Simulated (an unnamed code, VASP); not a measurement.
# One calculation of Zn, two programs

Contents of POSCAR:

```
Zn
1.0
    2.5811580167      0.0000000000      0.0000000000
    0.0000000000      2.5811580167      0.0000000000
    0.0000000000      0.0000000000      2.5811580167
Zn
1
Direct
    0.0000000000      0.0000000000      0.0000000000
```

INCAR.step1

```
SYSTEM = Zn
PREC     = Accurate       ! precision mode
ENCUT    = 550            ! plane-wave cutoff, eV
ISMEAR   = -1             ! smearing method
SIGMA    = 0.1            ! smearing width, eV
LREAL    = .FALSE.        ! projectors in reciprocal space
LASPH    = .TRUE.         ! aspherical terms in the spheres
NELM     = 120            ! most SCF steps
NBANDS   = 12             ! bands
GGA      = PE             ! functional
ALGO     = Normal         ! electronic algorithm
EDIFF    = 1E-5           ! SCF threshold, eV
LWAVE    = .TRUE.         ! write WAVECAR
LCHARG   = .FALSE.        ! write CHGCAR
GGA_COMPAT= .FALSE.
```

The input INCAR.step2:

```
SYSTEM = Zn
PREC     = Accurate       ! precision mode
ENCUT    = 550            ! plane-wave cutoff, eV
EDIFF    = 1E-6           ! SCF threshold, eV
ISMEAR   = -1             ! smearing method
SIGMA    = 0.1            ! smearing width, eV
LREAL    = .FALSE.        ! projectors in reciprocal space
LASPH    = .TRUE.         ! aspherical terms in the spheres
NELM     = 120            ! most SCF steps
ALGO     = Normal         ! electronic algorithm
ISIF     = 2              ! what is computed and relaxed
LWAVE    = .FALSE.        ! write WAVECAR
LCHARG   = .FALSE.        ! write CHGCAR
METAGGA  = R2SCAN         ! meta-GGA
LMIXTAU  = .TRUE.       
NBANDS   = 12             ! bands
ISTART   = 1            
GGA_COMPAT= .FALSE.
```

File KPOINTS:

```
regular mesh
0
G
  14 14 14
  0 0 0
```

Input for the unnamed code:

```yaml
crystal:
  lattice:
    - [2.5811580167, 0.0, 0.0]
    - [0.0, 2.5811580167, 0.0]
    - [0.0, 0.0, 2.5811580167]
  atoms:
    - { symbol: Zn, position: [0.0, 0.0, 0.0] }
hamiltonian:
  xc: r2scan
  pseudopotentials:
    kind: paw
    paw:
      Zn: "pseudopotentials/Zn.paw"
basis:
  ecutwfc: 500
  fft_grid_basis: typed
kpoints:
  mp_grid: { grid: [14, 14, 14], shift: [0, 0, 0] }
magnetization:
  spin_polarized: false
scf:
  occupations: { method: fermi_dirac, width: 0.1 }
  lower_state_search: "off"
output:
  stress: true
```

Alike in both runs: task single point; functional r2SCAN; k mesh 14 × 14 × 14; occupations fermi-dirac, width 0.1 eV; no spin polarisation.

|  | VASP | unnamed code |
| --- | --- | --- |
| version | VASP 6.6.1 | unnamed code |
| potentials or method | VASP PAW PBE potentials, release 64 (Zn) | plane waves (500 eV) with PAW, scalar-relativistic |
| plane-wave cutoff (eV) | 550 | 500 |
| valence electrons in the cell | 12 | 12 |

```csv
,VASP,unnamed code,unnamed code less VASP
pressure (GPa),0.4,0.2,-0.19
```

VASP's potentials were made for PBE, not for r2SCAN.

Run times:

- unnamed code: 3.8 s of wall time on 1 thread of an Intel Xeon Platinum 8259CL (Skylake/Cascade Lake), started by `dft run input.yaml --threads 1 --pin off --max-ram 3584MiB --backend cpu --events-out ev --progress --plain --runs-dir out`.

Each run was timed once on a host shared with other jobs, which can slow it. A time includes anything else that the run computed. The unnamed code was a development build. These times show the scale of the cost.
